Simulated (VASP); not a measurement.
# Fe (Fm-3m) in VASP: notebook

The runs below take Fe through single point, with PBE.

Program: VASP 6.6.1. These are calculated values, not measurements. Logs are shortened: lines on timing, memory, paths and dates and some standing lists are left out, and cuts for length are marked.

### 1 The cell of the first run

The structure is cubic, space group Fm-3m (No. 225). Conventional cell: a = 3.307 Å, b = 3.307 Å, c = 3.307 Å, α = 90.00°, β = 90.00°, γ = 90.00°. Fe (site symmetry m-3m) has 12 Fe at 2.34 Å within 3.1 Å.

### 2 Single point, PBE (volume scaled by 0.88)

The input, INCAR:

```
ALGO     = Normal         # electronic algorithm
EDIFF    = 1E-6           # SCF threshold, eV
ENCUT    = 520            # plane-wave cutoff, eV
GGA      = PE             # functional
ISIF     = 2              # what is computed and relaxed
ISMEAR   = -1             # smearing method
LASPH    = True           # aspherical terms in the spheres
LCHARG   = False          # write CHGCAR
LREAL    = False          # projectors in reciprocal space
LWAVE    = False          # write WAVECAR
NBANDS   = 10             # bands
NELM     = 100            # most SCF steps
PREC     = Accurate       # precision mode
SIGMA    = 0.1            # smearing width, eV
```

The input, KPOINTS:

```
k-points
0
Gamma
  26 26 26
```

The input, POSCAR:

```
Fe
1.0
    0.0000000000      1.6535516626      1.6535516626
    1.6535516626      0.0000000000      1.6535516626
    1.6535516626      1.6535516626      0.0000000000
Fe
1
Direct
    0.0000000000      0.0000000000      0.0000000000
```

Potentials or basis: VASP PAW PBE potentials, release 64 (Fe).

Command:

```sh
$ cat potpaw_PBE.64/Fe/POTCAR > POTCAR
$ mpirun -np 1 vasp_std > vasp.out
```

OUTCAR:

```text
EDIFF = 1E-6
   ENCUT = 520
   GGA = PE
   ISIF = 2
   ISMEAR = -1
   LASPH = True
   LREAL = False
   NELM = 100
   PREC = Accurate

 ion  position               nearest neighbor table
   1  0.000  0.000  0.000-

  LATTYP: Found a face centered cubic cell.
 ALAT       =     3.3071033252

  Lattice vectors:

 A1 = (   0.0000000000,   1.6535516626,   1.6535516626)
 A2 = (   1.6535516626,   0.0000000000,   1.6535516626)
 A3 = (   1.6535516626,   1.6535516626,   0.0000000000)

Analysis of symmetry for initial positions (statically):
=====================================================================
 Subroutine PRICEL returns:
 Original cell was already a primitive cell.

 Routine SETGRP: Setting up the symmetry group for a
 face centered cubic supercell.

 Subroutine GETGRP returns: Found 48 space group operations
 (whereof 48 operations were pure point group operations)
 out of a pool of 48 trial point group operations.

The static configuration has the point symmetry O_h .

Analysis of symmetry for dynamics (positions and initial velocities):
=====================================================================
 Subroutine PRICEL returns:
 Original cell was already a primitive cell.

 Routine SETGRP: Setting up the symmetry group for a
 face centered cubic supercell.

 Subroutine GETGRP returns: Found 48 space group operations
 (whereof 48 operations were pure point group operations)
 out of a pool of 48 trial point group operations.

The dynamic configuration has the point symmetry O_h .

 Subroutine INISYM returns: Found 48 space group operations
 (whereof 48 operations are pure point group operations),
 and found     1 'primitive' translations

----------------------------------------------------------------------------------------

                                     Primitive cell

  volume of cell :       9.0424

  direct lattice vectors                    reciprocal lattice vectors
     0.000000000  1.653551663  1.653551663    -0.302379424  0.302379424  0.302379424
     1.653551663  0.000000000  1.653551663     0.302379424 -0.302379424  0.302379424
     1.653551663  1.653551663  0.000000000     0.302379424  0.302379424 -0.302379424

  length of vectors
     2.338475187  2.338475187  2.338475187     0.523736526  0.523736526  0.523736526

  position of ions in fractional coordinates (direct lattice)
     0.000000000  0.000000000  0.000000000

  ion indices of the primitive-cell ions
   primitive index   ion index
                 1           1

----------------------------------------------------------------------------------------

 KPOINTS: k-points

Automatic generation of k-mesh.
 Grid dimensions read from file:
 generate k-points for:   26   26   26

 Generating k-lattice:

  Cartesian coordinates                     Fractional coordinates (reciprocal lattice)
    -0.011629978  0.011629978  0.011629978     0.038461538  0.000000000  0.000000000
     0.011629978 -0.011629978  0.011629978     0.000000000  0.038461538  0.000000000
     0.011629978  0.011629978 -0.011629978     0.000000000  0.000000000  0.038461538

  Length of vectors
     0.020143713  0.020143713  0.020143713

  Shift w.r.t. Gamma in fractional coordinates (k-lattice)
     0.000000000  0.000000000  0.000000000

 Subroutine IBZKPT returns following result:
 ===========================================

 Found    511 irreducible k-points:

 Following reciprocal coordinates:
            Coordinates               Weight
  0.000000  0.000000  0.000000      1.000000
  0.038462  0.000000  0.000000      8.000000
  0.076923  0.000000  0.000000      8.000000
  0.115385  0.000000  0.000000      8.000000
  0.153846  0.000000  0.000000      8.000000
  0.192308  0.000000  0.000000      8.000000
[... 16 lines left out ...]
  0.346154  0.038462  0.000000     24.000000
  0.384615  0.038462  0.000000     24.000000
 [... further k-points ...]
   k-points           NKPTS =    511   k-points in BZ     NKDIM =    511   number of bands    NBANDS=     10
   number of dos      NEDOS =    301   number of ions     NIONS =      1
   total plane-waves  NPLWV =   5832
   dimension x,y,z NGX =    18 NGY =   18 NGZ =   18
   dimension x,y,z NGXF=    36 NGYF=   36 NGZF=   36
   ions per type =               1
   NGX,Y,Z   is equivalent  to a cutoff of  12.80, 12.80, 12.80 a.u.
   NGXF,Y,Z  is equivalent  to a cutoff of  25.59, 25.59, 25.59 a.u.
 SYSTEM =  unknown system
   PREC   = accura    normal or accurate (medium, high low for compatibility)
   ISTART =      0    job   : 0-new  1-cont  2-samecut
   ICHARG =      2    charge: 1-file 2-atom 10-const
   ISPIN  =      1    spin polarized calculation?
   LNONCOLLINEAR =      F non collinear calculations
   LSORBIT =      F    spin-orbit coupling
   LASPH  =      T    aspherical Exc in radial PAW
   ENCUT  =  520.0 eV  38.22 Ry    6.18 a.u.   4.35  4.35  4.35*2*pi/ulx,y,z
   NELM   =    100;   NELMIN=  2; NELMDL= -5     # of ELM steps
   EDIFF  = 0.1E-05   stopping-criterion for ELM
   LREAL  =      F    real-space projection
   EDIFFG = 0.1E-04   stopping-criterion for IOM
   NSW    =      0    number of steps for IOM
   IBRION =     -1    ionic relax: 0-MD 1-quasi-New 2-CG
   NFREE  =      0    steps in history (QN), initial steepest desc. (CG)
   ISIF   =      2    stress and relaxation
   ISYM   =      2    0-nonsym 1-usesym 2-fastsym
   POTIM  = 0.5000    time-step for ionic-motion
   TEBEG  =    0.0;   TEEND  =   0.0 temperature during run
   PSTRESS=    0.0 pullay stress
   NELECT =       8.0000    total number of electrons
   NUPDOWN=      -1.0000    fix difference up-down
   EMIN   =  10.00;   EMAX   =-10.00  energy-range for DOS
   EFERMI =   0.00;   METHOD = LEGACY
   ISMEAR =    -1;   SIGMA  =   0.10  broadening in eV -4-tet -1-fermi 0-gaus
   EFERMI_NEDOS =   21; number of points for ismear=-14 and -15
   IALGO  =     38    algorithm
   IMIX   =      4    mixing-type and parameters
     AMIX     =   0.40;   BMIX     =  1.00
     AMIX_MAG =   1.60;   BMIX_MAG =  1.00
  volume/ion in A,a.u.               =       9.04        61.02
  Fermi-wavevector in a.u.,A,eV,Ry     =   1.571606  2.969905 33.605655  2.469946
  Thomas-Fermi vector in A             =   2.673165
   LORBIT       =      0    0 simple, 1 ext, 2 COOP (PROOUT), +10 PAW based schemes
   GGA     = PE    functional components
   LHFCALC =     F    Hartree Fock is set to
   AEXX    =    0.0000 exact exchange contribution
   IVDW    =     0    specifies the selected vdW correction
   LEPSILON=     F    determine dielectric tensor
   LRPA    =     F    only Hartree local field effects (RPA)
 non-spin polarized calculation
  energy-cutoff  :      520.00
  volume of cell :        9.04
 maximum number of plane-waves:       259
 NGX is ok and might be reduce to    18
   NGX =  9   NGY =  9   NGZ =  9

 number of electron       8.0000003 magnetization

 Free energy of the ion-electron system (eV)
  ---------------------------------------------------
  ext. energy  EPLUGINS =         0.00000000
  ---------------------------------------------------
  free energy    TOTEN  =        -7.94434608 eV

  energy without entropy =       -7.89707971  energy(sigma->0) =       -7.92071290

 E-fermi :   8.2943     XC(G=0): -14.5051

 val. band max:        8.2924755328   @ k =  -0.3462   0.3846   0.0385
 cond. band min:       8.2977082126   @ k =  -0.3846   0.3846   0.1154
 fundamental gap:      0.0052326798
 Fermi energy:         8.2942814509

 k-point     1 :       0.0000    0.0000    0.0000
  band No.  band energies     occupation
      1      -1.2611      2.00000
      2       6.3397      2.00000
      3       6.3397      2.00000
      4       6.3397      2.00000
      5       8.2078      1.40750
      6       8.2078      1.40750
      7      32.6523      0.00000
      8      39.0808      0.00000
      9      39.0808      0.00000
     10      39.0808      0.00000

 k-point     2 :       0.0385    0.0000    0.0000
  band No.  band energies     occupation
      1      -1.1908      2.00000
      2       6.3104      2.00000
      3       6.3621      2.00000
      4       6.3621      2.00000
      5       8.1960      1.45531
      6       8.1960      1.45531
      7      32.6248      0.00000
      8      38.1799      0.00000
      9      39.0358      0.00000
     10      39.0358      0.00000

 k-point     3 :       0.0769    0.0000    0.0000
  band No.  band energies     occupation
      1      -0.9825      2.00000
      2       6.2270      2.00000
      3       6.4254      2.00000
      4       6.4254      2.00000
      5       8.1653      1.56828
      6       8.1653      1.56828
      7      32.4713      0.00000
      8      36.5372      0.00000
      9      38.9164      0.00000
     10      38.9164      0.00000

 k-point     4 :       0.1154    0.0000    0.0000
  band No.  band energies     occupation
      1      -0.6439      2.00000
      2       6.1025      2.00000
      3       6.5161      2.00000
      4       6.5161      2.00000
      5       8.1296      1.67683
      6       8.1296      1.67683
      7      31.9275      0.00000
      8      35.1032      0.00000
      9      38.7558      0.00000
     10      38.7558      0.00000
[... 222 lines left out ...]
 k-point    22 :       0.3077    0.0385    0.0000
  band No.  band energies     occupation
      1       1.9414      2.00000
      2       5.8378      2.00000
      3       6.5448      2.00000
      4       6.6183      2.00000
      5       8.5194      0.19044
      6       8.7626      0.01832
      7      24.2087      0.00000
      8      32.5326      0.00000
      9      36.6849      0.00000
     10      39.6267      0.00000

 k-point    23 :       0.3462    0.0385    0.0000
  band No.  band energies     occupation
      1       2.3397      2.00000
      2       6.1828      2.00000
      3       6.4390      2.00000
      4       6.5257      2.00000
      5       8.8153      0.01086
      6       8.9886      0.00193
      7      22.4972      0.00000
      8      32.0943      0.00000
      9      36.5818      0.00000
     10      39.3408      0.00000

 k-point    24 :       0.3846    0.0385    0.0000
  band No.  band energies     occupation
      1       2.5737      2.00000
      2       6.3248      2.00000
      3       6.4312      2.00000
      4       6.7352      2.00000
      5       9.1234      0.00050
      6       9.1973      0.00024
      7      20.9212      0.00000
      8      31.6999      0.00000
      9      36.5474      0.00000
     10      38.7826      0.00000

 [... further k-points ...]

------------------------ aborting loop because EDIFF is reached ----------------------------------------

  FORCE on cell =-STRESS in cart. coord.  units (eV):
  Direction    XX          YY          ZZ          XY          YZ          ZX
  --------------------------------------------------------------------------------------
  -------------------------------------------------------------------------------------
  Total        2.6797296      2.6797296      2.6797296      0.0000000     -0.0000000      0.0000000
  in kB      474.8082558    474.8082558    474.8082558      0.0000000     -0.0000000      0.0000000
  external PRESSURE =     474.8082558 kB  Pullay stress =       0.0000000 kB

 VOLUME and BASIS-vectors are now :
 -----------------------------------------------------------------------------
  energy-cutoff  :      520.00
  volume of cell :        9.04
      direct lattice vectors                 reciprocal lattice vectors
     0.000000000  1.653551663  1.653551663    -0.302379424  0.302379424  0.302379424
     1.653551663  0.000000000  1.653551663     0.302379424 -0.302379424  0.302379424
     1.653551663  1.653551663  0.000000000     0.302379424  0.302379424 -0.302379424

 POSITION                                       TOTAL-FORCE (eV/Angst)
 -----------------------------------------------------------------------------------
      0.00000      0.00000      0.00000         0.000000      0.000000      0.000000
 -----------------------------------------------------------------------------------
    total drift:                                0.000000     -0.000000     -0.000000

  FREE ENERGIE OF THE ION-ELECTRON SYSTEM (eV)
  ---------------------------------------------------
  free  energy   TOTEN  =        -7.9443460767 eV

  energy  without entropy=       -7.8970797149  energy(sigma->0) =       -7.92071290
```

It took 46 s on 1 thread of Intel Xeon Platinum 8259CL at 2.50GHz (Skylake/Cascade Lake), shared host; peak memory 0.16 GiB.

Results:

```yaml
Free_energy: -7.9443 eV
Pressure: 47.5 GPa
Band_gap_on_the_k_mesh: zero (band 4 reaches 9.82 eV, above the bottom of band 5 at 7.28 eV)
```

Levels at points of the mesh, in eV from the Fermi level:
```tsv
k point	band 1	band 2	band 3	band 4	band 5	band 6	band 7	band 8	band 9
(0.00, 0.00, 0.00)	-9.56	-1.95	-1.95	-1.95	-0.09	-0.09	24.36	30.79	30.79
(0.50, 0.00, 0.00)	-5.61	-2.08	-2.08	0.22	1.20	1.20	9.67	22.86	29.46
(0.50, 0.50, 0.00)	-5.87	-5.02	1.16	1.53	1.53	3.66	13.21	17.69	17.69
```

Caveat: the cell differs from its parent crystal (volume scaled by 0.88); the run has no spin polarisation. Spin polarisation is off, so any magnetic state and its effect on volume and gap are missing.

### 3 Single point, PBE (volume scaled by 0.92)

The input, INCAR:

```
PREC = Accurate
ENCUT = 520
EDIFF = 1E-6
ISMEAR = -1
SIGMA = 0.1
LREAL = F
LASPH = T
NELM = 60
ALGO = Normal
ISIF = 2
LWAVE = F
LCHARG = F
GGA = PE
NBANDS = 10
```

The input, KPOINTS:

```
regular mesh
0
Gamma
  26 26 26
```

The input, POSCAR:

```
Fe
1.0
    0.0000000000      1.6782351772      1.6782351772
    1.6782351772      0.0000000000      1.6782351772
    1.6782351772      1.6782351772      0.0000000000
Fe
1
Direct
    0.0000000000      0.0000000000      0.0000000000
```

Potentials or basis: VASP PAW PBE potentials, release 64 (Fe).

Command:

```sh
$ cat potpaw_PBE.64/Fe/POTCAR > POTCAR
$ mpirun -np 1 vasp_std > vasp.out
```

Run time: 39 s. Hardware: 1 thread of Intel Xeon Platinum 8259CL at 2.50GHz (Skylake/Cascade Lake), shared host; peak memory 0.16 GiB.

The run converged. Its results:

| Item | Value |
| --- | --- |
| Free energy | -8.0398 eV |
| Pressure | 27.7 GPa |
| Band gap on the k mesh | zero (band 4 reaches 9.17 eV, above the bottom of band 5 at 6.79 eV) |

Levels at points of the mesh, in eV from the Fermi level:
```tsv
k point	band 1	band 2	band 3	band 4	band 5	band 6	band 7	band 8
(0.00, 0.00, 0.00)	-9.30	-1.83	-1.83	-1.83	-0.08	-0.08	23.99	30.08
(0.50, 0.00, 0.00)	-5.32	-1.94	-1.94	0.20	1.12	1.12	9.17	22.51
(0.50, 0.50, 0.00)	-5.52	-4.71	1.08	1.43	1.43	3.50	12.66	17.16
```

Caveat: the cell differs from its parent crystal (volume scaled by 0.92); the run has no spin polarisation.

### 4 Single point, PBE (volume scaled by 0.96)

The input, INCAR:

```
PREC = Accurate ; ENCUT = 520
EDIFF = 1E-6 ; ISMEAR = -1
SIGMA = 0.1 ; LREAL = False
LASPH = True ; NELM = 60
ALGO = Normal ; ISIF = 2
LWAVE = False ; LCHARG = False
GGA = PE ; NBANDS = 10
```

The input, KPOINTS:

```
Automatic mesh
0
Gamma
  26 26 26
```

The input, POSCAR:

```
Fe
1.0
    0.0000000000      1.7022132050      1.7022132050
    1.7022132050      0.0000000000      1.7022132050
    1.7022132050      1.7022132050      0.0000000000
Fe
1
Direct
    0.0000000000      0.0000000000      0.0000000000
```

Command:

```sh
$ cat potpaw_PBE.64/Fe/POTCAR > POTCAR
$ mpirun -np 1 vasp_std > vasp.out
```

It took 47 s on 1 thread of Intel Xeon Platinum 8259CL at 2.50GHz (Skylake/Cascade Lake), shared host; peak memory 0.16 GiB.

It converged, with:

- Free energy: -8.0898 eV
- Pressure: 12.0 GPa
- Band gap on the k mesh: zero (band 4 reaches 8.57 eV, above the bottom of band 5 at 6.34 eV)

Levels at points of the mesh, in eV from the Fermi level:
| k point | band 2 | band 3 | band 4 | band 5 | band 6 | band 7 |
| --- | --- | --- | --- | --- | --- | --- |
| (0.00, 0.00, 0.00) | -1.72 | -1.72 | -1.72 | -0.08 | -0.08 | 23.63 |
| (0.50, 0.00, 0.00) | -1.82 | -1.82 | 0.19 | 1.05 | 1.05 | 8.71 |
| (0.50, 0.50, 0.00) | -4.43 | 1.01 | 1.34 | 1.34 | 3.36 | 12.16 |

Caveat: the cell differs from its parent crystal (volume scaled by 0.96); the run has no spin polarisation.

### 5 Single point, PBE

This run uses another cell than the first one, of 10.28 Å³/atom, 1.136 times its volume.

The input, INCAR:

```
  PREC = Accurate
  ENCUT = 520
  EDIFF = 1E-7
  ISMEAR = -1
  SIGMA = 0.1
  LREAL = F
  LASPH = T
  NELM = 60
  ALGO = Normal
  ISIF = 2
  LWAVE = F
  LCHARG = F
  GGA = PE
  NBANDS = 10
```

KPOINTS is that of step 4.

The input, POSCAR:

```
Fe
1.0
    0.0000000000      1.7255340921      1.7255340921
    1.7255340921      0.0000000000      1.7255340921
    1.7255340921      1.7255340921      0.0000000000
Fe
1
Direct
    0.0000000000      0.0000000000      0.0000000000
```

Command:

```sh
$ cat potpaw_PBE.64/Fe/POTCAR > POTCAR
$ mpirun -np 1 vasp_std > vasp.out
```

Wall time 34 s (1 thread of Intel Xeon Platinum 8259CL at 2.50GHz (Skylake/Cascade Lake), shared host); peak memory 0.17 GiB.

It converged, with:

| Quantity | Value |
| --- | --- |
| Free energy | -8.1038 eV |
| Pressure | -0.5 GPa |
| Band gap on the k mesh | zero (band 4 reaches 8.02 eV, above the bottom of band 5 at 5.92 eV) |

Levels at points of the mesh, in eV from the Fermi level:
| k point | band 2 | band 3 | band 4 | band 5 | band 6 | band 7 |
| --- | --- | --- | --- | --- | --- | --- |
| (0.00, 0.00, 0.00) | -1.62 | -1.62 | -1.62 | -0.08 | -0.08 | 23.29 |
| (0.50, 0.00, 0.00) | -1.71 | -1.71 | 0.19 | 0.98 | 0.98 | 8.29 |
| (0.50, 0.50, 0.00) | -4.17 | 0.95 | 1.26 | 1.26 | 3.25 | 11.69 |

Caveat: the run has no spin polarisation. Spin polarisation is off, so any magnetic state and its effect on volume and gap are missing.

### 6 Single point, PBE (volume scaled by 1.04)

The input, INCAR:

```
SYSTEM = Fe
  PREC = Accurate
  ENCUT = 520
  EDIFF = 1E-6
  ISMEAR = -1
  SIGMA = 0.1
  LREAL = .False.
  LASPH = .True.
  NELM = 100
  ALGO = Normal
  ISIF = 2
  LWAVE = .False.
  LCHARG = .False.
  GGA = PE
  NBANDS = 10
```

The input, KPOINTS:

```
Automatic mesh
0
Gamma
  26 26 26
  0 0 0
```

The input, POSCAR:

```
Fe
1.0
    0.0000000000      1.7482410920      1.7482410920
    1.7482410920      0.0000000000      1.7482410920
    1.7482410920      1.7482410920      0.0000000000
Fe
1
Direct
    0.0000000000      0.0000000000      0.0000000000
```

Potentials or basis: VASP PAW PBE potentials, release 64 (Fe).

Command:

```sh
$ cat potpaw_PBE.64/Fe/POTCAR > POTCAR
$ mpirun -np 1 vasp_std > vasp.out
```

It took 32 s on 1 thread of Intel Xeon Platinum 8259CL at 2.50GHz (Skylake/Cascade Lake), shared host; peak memory 0.17 GiB.

Results (log left out):

| Quantity | Value |
| --- | --- |
| Free energy | -8.0891 eV |
| Pressure | -10.5 GPa |
| Band gap on the k mesh | zero (band 4 reaches 7.52 eV, above the bottom of band 5 at 5.54 eV) |

Levels at points of the mesh, in eV from the Fermi level:
```
           k point  band 1  band 2  band 3  band 4  band 5  band 6  band 7  band 8  band 9
(0.00, 0.00, 0.00)   -8.59   -1.53   -1.53   -1.53   -0.08   -0.08   22.96   28.15   28.15
(0.50, 0.00, 0.00)   -4.60   -1.62   -1.62    0.20    0.93    0.93    7.91   21.55   26.21
(0.50, 0.50, 0.00)   -4.66   -3.94    0.90    1.18    1.18    3.14   11.26   15.78   15.78
```

Caveat: the cell differs from its parent crystal (volume scaled by 1.04); the run has no spin polarisation. Spin polarisation is off, so any magnetic state and its effect on volume and gap are missing.

### 7 Summary

| cell | gap on the mesh (eV) | pressure (GPa) |
| --- | --- | --- |
| a = 2.338 Å, angles 60.0°, 1 atom | none | 47.5 |
| a = 2.373 Å, angles 60.0°, 1 atom | none | 27.7 |
| a = 2.407 Å, angles 60.0°, 1 atom | none | 12.0 |
| a = 2.440 Å, angles 60.0°, 1 atom | none | -0.5 |
| a = 2.472 Å, angles 60.0°, 1 atom | none | -10.5 |

Alike in all rows: task single point; level PBE; potentials or basis VASP PAW PBE potentials, release 64 (Fe); no spin polarisation; k mesh 26 × 26 × 26; cutoff (eV) 520; smearing fermi-dirac 0.1 eV.

Caveats: the run has no spin polarisation.

Total energies depend on the potentials used, so only differences within one code and one set of settings carry meaning.
